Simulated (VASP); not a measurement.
# Si7O16 (a cell with a defect) in VASP: further runs, part 2 of 2

VASP 6.6.1. The steps go on from the part before.

**3. Single point, PBE, collinear spin**

Input file INCAR:

```
SYSTEM = Si7O16
PREC = Accurate
ENCUT = 520
EDIFF = 1E-6
ISMEAR = -1
SIGMA = 0.01
LREAL = .False.
LASPH = .True.
NELM = 200
ALGO = Normal
ISIF = 2
LWAVE = .False.
LCHARG = .True.
ISPIN = 2
MAGMOM = 0.043 0.043 0.043 0.043 0.043 0.043 0.043 0.043 0.043 0.043 0.043 0.043 0.043 0.043 0.043 0.043 0.043 0.043 0.043 0.043 0.043 0.043 0.043
LORBIT = 11
NUPDOWN = 1.0
GGA = PE
LELF = .True.
LVHAR = .True.
NBANDS = 83
NELECT = 127.0
GGA_COMPAT = .False.
```

Input file KPOINTS:

```
Automatic mesh
0
Gamma
  1 1 1
  0 0 0
```

Input file POSCAR:

```
Si7O16
1.0
    0.0000000000      5.0813926900      7.0944098900
    5.0813926900      0.0000000000      7.0944098900
    5.0813926900      5.0813926900      0.0000000000
Si O
7 16
Direct
    0.2730688389      0.2301792192      0.4513599201
    0.7498185981      0.7620579592      0.9154378614
    0.5244153183      0.4818173509     -0.2275510348
    0.5753140736      0.1794725941      0.6118750236
    0.4371617053      0.8261227875      0.3636242698
    0.9284634071      0.3171676090      0.8613864539
   -0.0070114169      0.0038621769      0.3095768933
    0.1490043995      0.2157894368      0.6985657968
    0.5771351872      0.7805735087      0.1348257300
    0.4706998010      0.3320523783      0.7690111177
    0.9818714891      0.8289946998      0.3175740375
    0.4228314990      0.2838918336      0.4547411021
    0.9245367329      0.7728613858      0.9086571508
    0.1998486472      0.9239391130      0.3734650441
    0.7712915291      0.3136583285      0.8009416140
   -0.0235393797      0.1748642985      0.0890060776
    0.5407758336      0.6045349288      0.5247391404
    0.4409793910     -0.0172268807      0.4246413685
    0.8299886197      0.5542726722      0.8532955746
    0.3849203412      0.6218282272      0.9388574911
    0.7916878088      0.1519110393      0.4780747137
    0.1346521937      0.3683542656      0.2835449679
    0.6034579417      0.9627529444      0.7454230478
```

Potentials or basis: VASP PAW PBE potentials, release 64 (Si, O).

Command:

```sh
$ cat potpaw_PBE.64/Si/POTCAR potpaw_PBE.64/O/POTCAR > POTCAR
$ mpirun -np 1 vasp_gam > vasp.out
```

OUTCAR:

```text
SYSTEM = Si7O16
   PREC = Accurate
   ENCUT = 520
   EDIFF = 1E-6
   ISMEAR = -1
   LREAL = .False.
   LASPH = .True.
   NELM = 200
   ISIF = 2
   ISPIN = 2
   LORBIT = 11
   NUPDOWN = 1.0
   GGA = PE
   NELECT = 127.0

 ion  position               nearest neighbor table
   1  0.273  0.230  0.451-  22 1.56   8 1.66  18 1.67  12 1.67   4 3.00   5 3.05   6 3.14
   2  0.750  0.762  0.915-  13 1.57  19 1.65   9 1.65  23 1.66   4 3.03
   3  0.524  0.482  0.772-  20 1.56  17 1.66  15 1.67  10 1.67   4 3.00   6 3.05   5 3.13
   4  0.575  0.179  0.612-  21 1.63  23 1.63  12 1.63  10 1.63   1 3.00   3 3.00   7 3.03   2 3.03

   5  0.437  0.826  0.364-   9 1.61  17 1.61  14 1.62  18 1.62   1 3.05   3 3.13
   6  0.928  0.317  0.861-  16 1.61   8 1.61  19 1.62  15 1.62   3 3.05   1 3.14
   7  0.993  0.004  0.310-  11 1.57  14 1.65  16 1.65  21 1.66   4 3.03
   8  0.149  0.216  0.699-   6 1.61   1 1.66
   9  0.577  0.781  0.135-   5 1.61   2 1.65
  10  0.471  0.332  0.769-   4 1.63   3 1.67
  11  0.982  0.829  0.318-   7 1.57
  12  0.423  0.284  0.455-   4 1.63   1 1.67
  13  0.925  0.773  0.909-   2 1.57
  14  0.200  0.924  0.373-   5 1.62   7 1.65
  15  0.771  0.314  0.801-   6 1.62   3 1.67
  16  0.976  0.175  0.089-   6 1.61   7 1.65
  17  0.541  0.605  0.525-   5 1.61   3 1.66
  18  0.441  0.983  0.425-   5 1.62   1 1.67
  19  0.830  0.554  0.853-   6 1.62   2 1.65
  20  0.385  0.622  0.939-   3 1.56
  21  0.792  0.152  0.478-   4 1.63   7 1.66
  22  0.135  0.368  0.284-   1 1.56
  23  0.603  0.963  0.745-   4 1.63   2 1.66

  LATTYP: Found a body centered tetragonal cell.
 ALAT       =     7.1861744579
 C/A-ratio  =     1.9744608015

  Lattice vectors:

 A1 = (  -5.0813926900,   0.0000000000,   7.0944098900)
 A2 = (   5.0813926900,   0.0000000000,   7.0944098900)
 A3 = (   0.0000000000,   5.0813926900,  -7.0944098900)

Analysis of symmetry for initial positions (statically):
=====================================================================
 Subroutine PRICEL returns:
 Original cell was already a primitive cell.

[... 288 lines left out ...]

 spin component 2

 k-point     1 :       0.0000    0.0000    0.0000
  band No.  band energies     occupation
      1     -20.4127      1.00000
      2     -19.6928      1.00000
      3     -19.6720      1.00000
      4     -19.4578      1.00000
      5     -19.3889      1.00000
      6     -19.3692      1.00000
[... 67 lines left out ...]
     74       8.4501      0.00000
     75       8.5462      0.00000
 [bands above 75 left out]

------------------------ aborting loop because EDIFF is reached ----------------------------------------

  FORCE on cell =-STRESS in cart. coord.  units (eV):
  Direction    XX          YY          ZZ          XY          YZ          ZX
  --------------------------------------------------------------------------------------
  -------------------------------------------------------------------------------------
  Total       21.8576693     21.6733026     21.2062308      0.1099794     -0.5248018     -0.6289517
  in kB       95.5878389     94.7815676     92.7389717      0.4809612     -2.2950605     -2.7505282
  external PRESSURE =      94.3694594 kB  Pullay stress =       0.0000000 kB

 VOLUME and BASIS-vectors are now :
 -----------------------------------------------------------------------------
  energy-cutoff  :      520.00
  volume of cell :      366.36
      direct lattice vectors                 reciprocal lattice vectors
     0.000000000  5.081392690  7.094409890    -0.098398221  0.098398221  0.070478025
     5.081392690  0.000000000  7.094409890     0.098398221 -0.098398221  0.070478025
     5.081392690  5.081392690  0.000000000     0.098398221  0.098398221 -0.070478025

 POSITION                                       TOTAL-FORCE (eV/Angst)
 -----------------------------------------------------------------------------------
      3.46317      3.68111      3.57025         0.020250      0.119457      0.017574
      8.52402      8.46182     10.72587        -0.014175     -0.054019     -0.127979
      6.37342      6.58988      7.13863        -0.142231     -0.018969     -0.021475
      4.02115      6.03257      5.35477         0.017827     -0.013130     -0.003039
      6.04557      4.06911      8.96226        -0.032530     -0.003441     -0.004010
      5.98870      9.09493      8.83702        -0.001184      0.036478      0.004979
[... 15 lines left out ...]
      3.31256      2.12502      3.56853        -0.012841     -0.133329     -0.006669
      8.67991      6.85419     11.11134        -0.002068      0.019662     -0.007615
 -----------------------------------------------------------------------------------
    total drift:                                0.000581     -0.000158     -0.002933

  FREE ENERGIE OF THE ION-ELECTRON SYSTEM (eV)
  ---------------------------------------------------
  free  energy   TOTEN  =      -168.1370373307 eV

  energy  without entropy=     -168.1263193613  energy(sigma->0) =     -168.13167835

 total charge

# of ion       s       p       d       tot
------------------------------------------
    1        0.669   1.011   0.000   1.680
    2        0.664   1.013   0.000   1.677
    3        0.669   1.011   0.000   1.680
    4        0.659   1.010   0.000   1.669
    5        0.650   1.017   0.000   1.668
    6        0.650   1.017   0.000   1.667
[... 15 lines left out ...]
   22        1.578   3.480   0.000   5.058
   23        1.555   3.681   0.000   5.236
--------------------------------------------------
tot         29.550  65.324   0.000  94.874

 magnetization (x)

# of ion       s       p       d       tot
------------------------------------------
    1       -0.001  -0.001   0.000  -0.002
    2       -0.001  -0.002   0.000  -0.003
    3       -0.001  -0.001   0.000  -0.002
    4       -0.000   0.001   0.000   0.000
    5       -0.000  -0.000   0.000  -0.001
    6       -0.000  -0.000   0.000  -0.001
[... 15 lines left out ...]
   22        0.003   0.145   0.000   0.148
   23        0.000   0.019   0.000   0.020
--------------------------------------------------
tot          0.007   0.768   0.000   0.775
```

stdout:

```text
POSCAR found type information on POSCAR SiO
 POSCAR found :  2 types and      23 ions
 scaLAPACK will be used
 -----------------------------------------------------------------------------
|                                                                             |
|                                                                             |
|     You have a (more or less) 'large supercell' and for larger cells it     |
|     might be more efficient to use real-space projection operators.         |
|     Therefore, try LREAL= Auto in the INCAR file.                           |
|     Mind: For very accurate calculation, you might also keep the            |
|     reciprocal projection scheme (i.e. LREAL=.FALSE.).                      |
|                                                                             |
 -----------------------------------------------------------------------------

 LDA part: xc-table for (Slater+PW92), standard interpolation
 POSCAR, INCAR and KPOINTS ok, starting setup
 FFT: planning ... GRIDC
 FFT: planning ... GRID_SOFT
 FFT: planning ... GRID
 WAVECAR not read
 entering main loop
 the old and the new charge density differ
 old charge density:   124.00000 new  127.00000
    0.397E+01
```

It took 8.9 min on 1 thread of Intel Xeon 8259CL, shared host; peak memory 0.76 GiB.

What came out:

```
Free energy                                           : -168.1370 eV
Largest force                                         : 0.163 eV/Å
Net moment                                            : 1.00 μB per cell
Site moments                                          : Si -0.00, +0.00 (each value once); O +0.00, -0.00, +0.20, +0.02, +0.15 (each value once) μB
Valence electrons inside the program's atomic spheres : Si 1.68, 1.67 (each value once); O 5.25, 5.26, 5.23, 5.05, 5.24, 5.06 (each value once)
```

Forces in eV/Å, atoms in the order of the input:
```
Si   0.020  0.119  0.018
Si  -0.014 -0.054 -0.128
Si  -0.142 -0.019 -0.021
Si   0.018 -0.013 -0.003
Si  -0.033 -0.003 -0.004
Si  -0.001  0.036  0.005
Si   0.062  0.012  0.151
O   -0.021 -0.018  0.021
O   -0.010 -0.004  0.016
O    0.011  0.007  0.017
O   -0.069 -0.001 -0.125
O   -0.007 -0.017 -0.019
O    0.002  0.059  0.112
O   -0.008 -0.018 -0.007
O    0.008 -0.022 -0.015
O    0.008  0.009 -0.018
O    0.018  0.018 -0.018
O    0.023 -0.005  0.011
O    0.017  0.009  0.007
O    0.155  0.016  0.008
O   -0.023  0.004  0.007
O   -0.013 -0.133 -0.007
O   -0.002  0.020 -0.008
```

Caveat: the k points lie up to 0.98 Å⁻¹ apart, too coarse for converged energies, forces and pressures; the cell carries a net charge on a neutralising background, which shifts energy and pressure; the cell is charged against a uniform background, so pressure and absolute levels hang on convention; the total moment is fixed, so each spin has its own Fermi level and the state may be an excited one.
